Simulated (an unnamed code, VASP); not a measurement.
## One calculation of BAs, two programs

File INCAR:

```
SYSTEM = BAs
  PREC = Accurate
  ENCUT = 560
  EDIFF = 1E-6
  ISMEAR = -1
  SIGMA = 0.05
  LREAL = .False.
  LASPH = .True.
  NELM = 120
  ALGO = Normal
  ISIF = 2
  LWAVE = .False.
  LCHARG = .True.
  GGA = PS
  LELF = .True.
  LVHAR = .True.
  NBANDS = 16
  GGA_COMPAT = .False.
```

File KPOINTS:

```
regular mesh
0
Gamma
  6 6 6
  0 0 0
```

POSCAR

```
BAs
1.0
    0.0000000000      2.3918676038      2.3918676038
    2.3918676038      0.0000000000      2.3918676038
    2.3918676038      2.3918676038      0.0000000000
B As
1 1
Direct
    0.0000000000      0.0000000000      0.0000000000
    0.2500000000      0.2500000000      0.2500000000
```

Input for the unnamed code:

```yaml
crystal:
  lattice:
    - [0.0, 2.3918676038, 2.3918676038]
    - [2.3918676038, 0.0, 2.3918676038]
    - [2.3918676038, 2.3918676038, 0.0]
  atoms:
    - { symbol: B, position: [0.0, 0.0, 0.0] }
    - { symbol: As, position: [0.25, 0.25, 0.25] }
kpoints:
  mp_grid: { grid: [6, 6, 6] }
hamiltonian:
  xc: pbesol
scf:
  occupations: { method: fermi_dirac, width: 0.05 }
  n_extra_bands: 4
output:
  forces: true
  stress: true
  eigenvalues: true
```

Alike in both runs: task single point; functional PBEsol; k mesh 6 × 6 × 6; occupations fermi-dirac, width 0.05 eV; no spin polarisation.

```csv
,VASP,unnamed code
version,VASP 6.6.1,unnamed code
potentials or method,"VASP PAW PBE potentials, release 64 (B, As_d)",plane waves
plane-wave cutoff (eV),560,420
valence electrons in the cell,18,18
```

|  | VASP | unnamed code | unnamed code less VASP |
| --- | --- | --- | --- |
| pressure (GPa) | -1.5 | -1.3 | +0.17 |

VASP's potentials were made for PBE, not for PBEsol.

Run times:

|  | unnamed code | VASP |
| --- | --- | --- |
| wall time | 0.73 s | not given |
| run on | 4 threads | 1 core |
| processor | Arm Neoverse N1 | Intel Xeon Platinum 8259CL (Skylake/Cascade Lake) |
| launch command | `dft run input.yaml --threads 4 --pin off --max-ram 3686MiB --backend cpu --events-out ev --progress --plain --runs-dir out` | `mpirun -np 1 vasp_std > vasp.out` |

Each run was timed once on a host shared with other jobs, which can slow it. A time includes anything else that the run computed. The unnamed code was a development build. These times show the scale of the cost.
